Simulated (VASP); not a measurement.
Write the native input for VASP 6.6.1 that does the following.

```
Task                   : relaxation of shape and atoms at fixed volume
Functional             : PBE
Potentials or basis    : VASP PAW PBE potentials, release 64 (Pa, Te)
Cutoff                 : 600 eV
k mesh                 : 6 × 6 × 6
Occupations            : gaussian, width 0.05 eV
Spin                   : collinear spin
Starting moments       : [0.92, 0.0] μB
Dipole correction      : no
Further INCAR settings : ALGO = Normal; EDIFF = 1e-06; IBRION = 2; EDIFFG = -0.04; NSW = 60; ISIF = 4
```

The structure of PaTe lies in POSCAR:

```
PaTe
1.0
    3.8319953947      0.0000000000      0.0000000000
   -1.9159976974      3.3186053590      0.0000000000
    0.0000000000      0.0000000000      4.4166112296
Pa Te
1 1
Direct
    0.0000000000      0.0000000000      0.0000000000
    0.6666666667      0.3333333333      0.5000000000
```

One way to write it, as run:

INCAR

```
SYSTEM = PaTe
PREC = Accurate
ENCUT = 600
EDIFF = 1E-6
ISMEAR = 0
SIGMA = 0.05
LREAL = .False.
LASPH = .True.
NELM = 150
ALGO = Normal
ISIF = 4
LWAVE = .False.
LCHARG = .False.
ISPIN = 2
MAGMOM = 0.92 0
LORBIT = 11
LMAXMIX = 6
GGA = PE
IBRION = 2
NSW = 60
EDIFFG = -0.04
```

KPOINTS

```
regular mesh
0
Gamma
  6 6 6
  0 0 0
```

Potentials or basis: VASP PAW PBE potentials, release 64 (Pa, Te).

Command:

```sh
$ cat potpaw_PBE.64/Pa/POTCAR potpaw_PBE.64/Te/POTCAR > POTCAR
$ mpirun -np 1 vasp_std > vasp.out
```

Results of the run:

| Quantity | Value |
| --- | --- |
| Energy gained by relaxing | 3.8 meV/atom |
| Ionic steps | 4 |
| Pressure after relaxing | -0.1 GPa |
| Net moment | 0.94 μB per cell |
| Site moments | Pa +0.77; Te -0.02 μB |
| Valence electrons inside the program's atomic spheres | Pa 10.53; Te 3.49 |

Wall time 100 s on 1 thread of AMD EPYC 9R45 96-Core Processor (Zen 5), with other jobs on the host, peak memory 0.23 GiB.
